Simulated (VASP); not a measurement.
# P in VASP: single point with PBE

Aim: the single point of P with PBE.

Program: VASP 6.6.1. These are calculated values, not measurements. Logs are shortened: lines on timing, memory, paths and dates and some standing lists are left out, and cuts for length are marked.

## 1. The cell of the first run

The typed cell holds 2 atoms: a = 4.254 Å, b = 4.254 Å, c = 3.354 Å, α = 90.00°, β = 90.00°, γ = 144.23°.

## 2. Single point, PBE, non-collinear spin, zero start, spin-orbit coupling

INCAR

```
SYSTEM = P
PREC = Accurate ; ENCUT = 500
EDIFF = 1E-6 ; ISMEAR = -1
SIGMA = 0.1 ; LREAL = .False.
LASPH = .True. ; NELM = 200
ALGO = Normal ; ISIF = 2
LWAVE = .False. ; LCHARG = .False.
MAGMOM = 0 0 0 0 0 0 ; LORBIT = 11
LSORBIT = .True. ; GGA_COMPAT = .False.
LORBMOM = .True. ; GGA = PE
NBANDS = 22
```

KPOINTS

```
Automatic mesh
0
Gamma
  13 13 9
  0 0 0
```

POSCAR

```
P
1.0
   -2.6870751213      3.0387754380      1.2828129973
    3.0387754380     -2.6870751213      1.2828129973
    2.3283032306      2.3283032306     -0.6386732231
P
2
Direct
    0.9668659313      0.0331340687      1.0000000000
    0.7831340687      0.2168659313      0.5000000000
```

Potentials or basis: VASP PAW PBE potentials, release 64 (P).

Run with:

```bash
cat potpaw_PBE.64/P/POTCAR > POTCAR
mpirun -np 1 vasp_ncl > vasp.out
```

OUTCAR:

```text
SYSTEM = P
   PREC = Accurate
   ENCUT = 500
   EDIFF = 1E-6
   ISMEAR = -1
   LREAL = .False.
   LASPH = .True.
   NELM = 200
   ISIF = 2
   LORBIT = 11
   LSORBIT = .True.
   GGA = PE

 ion  position               nearest neighbor table
   1  0.967  0.033  0.000-   2 2.24   2 2.24
   2  0.783  0.217  0.500-   1 2.24   1 2.24

  LATTYP: Found a base centered monoclinic cell.
 ALAT       =     2.6133929995
 B/A-ratio  =     3.0984913171
 C/A-ratio  =     1.2834221133
 COS(beta)  =    -0.0000988707

  Lattice vectors:

 A1 = (  -2.6870751213,   3.0387754380,   1.2828129973)
 A2 = (   3.0387754380,  -2.6870751213,   1.2828129973)
 A3 = (   2.3283032306,   2.3283032306,  -0.6386732231)

Analysis of symmetry for initial positions (statically):
=====================================================================
 Subroutine PRICEL returns:
 Original cell was already a primitive cell.

 Routine SETGRP: Setting up the symmetry group for a
 base centered monoclinic supercell.

 Subroutine GETGRP returns: Found  4 space group operations
 (whereof  2 operations were pure point group operations)
 out of a pool of  4 trial point group operations.

The static configuration has the point symmetry C_2 .
 The point group associated with its full space group is C_2h.

Analysis of symmetry for dynamics (positions and initial velocities):
=====================================================================
 Subroutine PRICEL returns:
 Original cell was already a primitive cell.

 Routine SETGRP: Setting up the symmetry group for a
 base centered monoclinic supercell.

 Subroutine GETGRP returns: Found  4 space group operations
 (whereof  2 operations were pure point group operations)
 out of a pool of  4 trial point group operations.

The dynamic configuration has the point symmetry C_2 .
 The point group associated with its full space group is C_2h.

Analysis of structural, dynamic, and magnetic symmetry:
=====================================================================
 Subroutine PRICEL returns:
 Original cell was already a primitive cell.

 Routine SETGRP: Setting up the symmetry group for a
 base centered monoclinic supercell.

 Subroutine GETGRP returns: Found  4 space group operations
 (whereof  2 operations were pure point group operations)
 out of a pool of  4 trial point group operations.

The overall configuration has the point symmetry C_2 .
 The point group associated with its full space group is C_2h.

 Subroutine INISYM returns: Found  4 space group operations
 (whereof  2 operations are pure point group operations),
 and found     1 'primitive' translations

----------------------------------------------------------------------------------------

                                     Primitive cell

  volume of cell :      35.4898

  direct lattice vectors                    reciprocal lattice vectors
    -2.687075121  3.038775438  1.282812997    -0.035802216  0.138844326  0.375643238
     3.038775438 -2.687075121  1.282812997     0.138844326 -0.035802216  0.375643238
     2.328303231  2.328303231 -0.638673223     0.206966181  0.206966181 -0.056742543

  length of vectors
     4.254425702  4.254425702  3.354086366     0.402078833  0.402078833  0.298143785

  position of ions in fractional coordinates (direct lattice)
     0.966865931  0.033134069  0.000000000
     0.783134069  0.216865931  0.500000000

  ion indices of the primitive-cell ions
   primitive index   ion index
                 1           1
                 2           2

----------------------------------------------------------------------------------------

 KPOINTS: Automatic mesh

Automatic generation of k-mesh.
 Grid dimensions read from file:
 generate k-points for:   13   13    9

 Generating k-lattice:

  Cartesian coordinates                     Fractional coordinates (reciprocal lattice)
    -0.002754017  0.010680333  0.028895634     0.076923077  0.000000000  0.000000000
     0.010680333 -0.002754017  0.028895634     0.000000000  0.076923077  0.000000000
     0.022996242  0.022996242 -0.006304727     0.000000000  0.000000000  0.111111111

  Length of vectors
     0.030929141  0.030929141  0.033127087

  Shift w.r.t. Gamma in fractional coordinates (k-lattice)
     0.000000000  0.000000000  0.000000000

 Subroutine IBZKPT returns following result:
 ===========================================

 Found    413 irreducible k-points:

 Following reciprocal coordinates:
            Coordinates               Weight
  0.000000  0.000000  0.000000      1.000000
  0.076923  0.000000  0.000000      4.000000
  0.153846  0.000000  0.000000      4.000000
[... 42 lines left out ...]
   EDIFFG = 0.1E-04   stopping-criterion for IOM
   NSW    =      0    number of steps for IOM
   IBRION =     -1    ionic relax: 0-MD 1-quasi-New 2-CG
   NFREE  =      0    steps in history (QN), initial steepest desc. (CG)
   ISIF   =      2    stress and relaxation
   ISYM   =      2    0-nonsym 1-usesym 2-fastsym
   POTIM  = 0.5000    time-step for ionic-motion
   TEBEG  =    0.0;   TEEND  =   0.0 temperature during run
   PSTRESS=    0.0 pullay stress
   NELECT =      10.0000    total number of electrons
   NUPDOWN=      -1.0000    fix difference up-down
   EMIN   =  10.00;   EMAX   =-10.00  energy-range for DOS
   EFERMI =   0.00;   METHOD = LEGACY
   ISMEAR =    -1;   SIGMA  =   0.10  broadening in eV -4-tet -1-fermi 0-gaus
   EFERMI_NEDOS =   21; number of points for ismear=-14 and -15
   IALGO  =     38    algorithm
   IMIX   =      4    mixing-type and parameters
     AMIX     =   0.40;   BMIX     =  1.00
     AMIX_MAG =   1.60;   BMIX_MAG =  1.00
  volume/ion in A,a.u.               =      17.74       119.75
  Fermi-wavevector in a.u.,A,eV,Ry     =   1.073265  2.028176 15.672511  1.151897
  Thomas-Fermi vector in A             =   2.209059
   LORBIT       =     11    0 simple, 1 ext, 2 COOP (PROOUT), +10 PAW based schemes
   GGA     = PE    functional components
   LHFCALC =     F    Hartree Fock is set to
   AEXX    =    0.0000 exact exchange contribution
   IVDW    =     0    specifies the selected vdW correction
   LEPSILON=     F    determine dielectric tensor
   LRPA    =     F    only Hartree local field effects (RPA)
  energy-cutoff  :      500.00
  volume of cell :       35.49
 maximum number of plane-waves:      1834
   NGX = 15   NGY = 15   NGZ = 13

 number of electron      10.0000000 magnetization       0.0000000      0.0000000      0.0000000

 number of electron      10.0000002 magnetization      -0.0000002      0.0000002      0.0000000

 number of electron      10.0000002 magnetization      -0.0000002      0.0000002     -0.0000000

 Free energy of the ion-electron system (eV)
  ---------------------------------------------------
  ext. energy  EPLUGINS =         0.00000000
  ---------------------------------------------------
  free energy    TOTEN  =       -10.38690039 eV

  energy without entropy =      -10.36446149  energy(sigma->0) =      -10.37568094

 E-fermi :   7.0897     XC(G=0): -10.2934

 val. band max:        7.0821675816   @ k =  -0.4615   0.0769   0.0000
 cond. band min:       7.0946718395   @ k =   0.4615   0.2308  -0.0000
 fundamental gap:      0.0125042579
 Fermi energy:         7.0897154990

 k-point     1 :       0.0000    0.0000    0.0000
  band No.  band energies     occupation
      1      -8.3354      1.00000
      2      -8.3354      1.00000
      3      -0.6589      1.00000
      4      -0.6589      1.00000
      5       2.4118      1.00000
      6       2.4118      1.00000
[... 589 lines left out ...]
     21      15.4414      0.00000
     22      15.4414      0.00000

 [... further k-points ...]

------------------------ aborting loop because EDIFF is reached ----------------------------------------

  FORCE on cell =-STRESS in cart. coord.  units (eV):
  Direction    XX          YY          ZZ          XY          YZ          ZX
  --------------------------------------------------------------------------------------
  -------------------------------------------------------------------------------------
  Total       -0.0743600     -0.0743600     -0.0201077     -0.0117198      0.0100215      0.0100215
  in kB       -3.3569606     -3.3569606     -0.9077536     -0.5290853      0.4524193      0.4524192
  external PRESSURE =      -2.5405583 kB  Pullay stress =       0.0000000 kB

 VOLUME and BASIS-vectors are now :
 -----------------------------------------------------------------------------
  energy-cutoff  :      500.00
  volume of cell :       35.49
      direct lattice vectors                 reciprocal lattice vectors
    -2.687075121  3.038775438  1.282812997    -0.035802216  0.138844326  0.375643238
     3.038775438 -2.687075121  1.282812997     0.138844326 -0.035802216  0.375643238
     2.328303231  2.328303231 -0.638673223     0.206966181  0.206966181 -0.056742543

 POSITION                                       TOTAL-FORCE (eV/Angst)
 -----------------------------------------------------------------------------------
     -2.49735      2.84905      1.28281         0.043192     -0.043192      0.000000
     -0.28118      2.96119      0.96348        -0.043192      0.043192     -0.000000
 -----------------------------------------------------------------------------------
    total drift:                               -0.000000      0.000000     -0.000000

  FREE ENERGIE OF THE ION-ELECTRON SYSTEM (eV)
  ---------------------------------------------------
  free  energy   TOTEN  =       -10.3869003937 eV

  energy  without entropy=      -10.3644614898  energy(sigma->0) =      -10.37568094

 orbital moment (x)

 # of ion     p       tot
 --------------------------------
  1         0.000   0.000
  2         0.000   0.000
 --------------------------------
            0.000   0.000

 orbital moment (y)

 # of ion     p       tot
 --------------------------------
  1        -0.000  -0.000
  2        -0.000  -0.000
 --------------------------------
           -0.000  -0.000

 orbital moment (z)

 # of ion     p       tot
 --------------------------------
  1         0.000   0.000
  2        -0.000  -0.000
 --------------------------------
           -0.000  -0.000

 Spin-Orbit-Coupling matrix elements

 Ion:    1  E_soc:     -0.0008611
 l=   1
     0.0000000    -0.0001419    -0.0001467
    -0.0001419     0.0000000    -0.0001419
    -0.0001467    -0.0001419     0.0000000
 l=   2
     0.0000000     0.0000000     0.0000000     0.0000000     0.0000000
     0.0000000     0.0000000     0.0000000     0.0000000     0.0000000
     0.0000000     0.0000000     0.0000000     0.0000000     0.0000000
     0.0000000     0.0000000     0.0000000     0.0000000     0.0000000
     0.0000000     0.0000000     0.0000000     0.0000000     0.0000000
 l=   3
     0.0000000     0.0000000     0.0000000     0.0000000     0.0000000     0.0000000     0.0000000
     0.0000000     0.0000000     0.0000000     0.0000000     0.0000000     0.0000000     0.0000000
     0.0000000     0.0000000     0.0000000     0.0000000     0.0000000     0.0000000     0.0000000
     0.0000000     0.0000000     0.0000000     0.0000000     0.0000000     0.0000000     0.0000000
     0.0000000     0.0000000     0.0000000     0.0000000     0.0000000     0.0000000     0.0000000
     0.0000000     0.0000000     0.0000000     0.0000000     0.0000000     0.0000000     0.0000000
     0.0000000     0.0000000     0.0000000     0.0000000     0.0000000     0.0000000     0.0000000

 Ion:    2  E_soc:     -0.0008611
 l=   1
     0.0000000    -0.0001419    -0.0001467
    -0.0001419     0.0000000    -0.0001419
    -0.0001467    -0.0001419     0.0000000
 l=   2
     0.0000000     0.0000000     0.0000000     0.0000000     0.0000000
     0.0000000     0.0000000     0.0000000     0.0000000     0.0000000
     0.0000000     0.0000000     0.0000000     0.0000000     0.0000000
     0.0000000     0.0000000     0.0000000     0.0000000     0.0000000
     0.0000000     0.0000000     0.0000000     0.0000000     0.0000000
 l=   3
     0.0000000     0.0000000     0.0000000     0.0000000     0.0000000     0.0000000     0.0000000
     0.0000000     0.0000000     0.0000000     0.0000000     0.0000000     0.0000000     0.0000000
     0.0000000     0.0000000     0.0000000     0.0000000     0.0000000     0.0000000     0.0000000
     0.0000000     0.0000000     0.0000000     0.0000000     0.0000000     0.0000000     0.0000000
     0.0000000     0.0000000     0.0000000     0.0000000     0.0000000     0.0000000     0.0000000
     0.0000000     0.0000000     0.0000000     0.0000000     0.0000000     0.0000000     0.0000000
     0.0000000     0.0000000     0.0000000     0.0000000     0.0000000     0.0000000     0.0000000

 total charge

# of ion       s       p       d       tot
------------------------------------------
    1        1.107   1.309   0.000   2.416
    2        1.107   1.309   0.000   2.416
--------------------------------------------------
tot          2.214   2.618   0.000   4.832

 magnetization (x)

# of ion       s       p       d       tot
------------------------------------------
    1       -0.000   0.000   0.000  -0.000
    2       -0.000   0.000   0.000  -0.000
--------------------------------------------------
tot         -0.000   0.000   0.000  -0.000

 magnetization (y)

# of ion       s       p       d       tot
------------------------------------------
    1        0.000  -0.000   0.000   0.000
    2        0.000  -0.000   0.000   0.000
--------------------------------------------------
tot          0.000  -0.000   0.000   0.000

 magnetization (z)

# of ion       s       p       d       tot
------------------------------------------
    1        0.000   0.000   0.000   0.000
    2        0.000   0.000   0.000   0.000
--------------------------------------------------
tot          0.000   0.000   0.000   0.000
```

Wall time 12 min (1 thread of Oxide Virtual Turin-like, shared host); peak memory 0.48 GiB.

Results:

| Item | Value |
| --- | --- |
| Free energy | -10.3869 eV |
| Pressure | -0.3 GPa |
| Largest force | 0.061 eV/Å |
| Net moment | 0.00 μB per cell |
| Valence electrons inside the program's atomic spheres | P 2.42 |

Forces on the atoms (eV/Å):
```
P    0.043 -0.043  0.000
P   -0.043  0.043  0.000
```

Stress tensor (GPa, compression positive):
```
-0.34 -0.05  0.05
-0.05 -0.34  0.05
 0.05  0.05 -0.09
```

Moments on the atoms (μB; x, y, z):
```
P   0.00 0.00 0.00
P   0.00 0.00 0.00
```
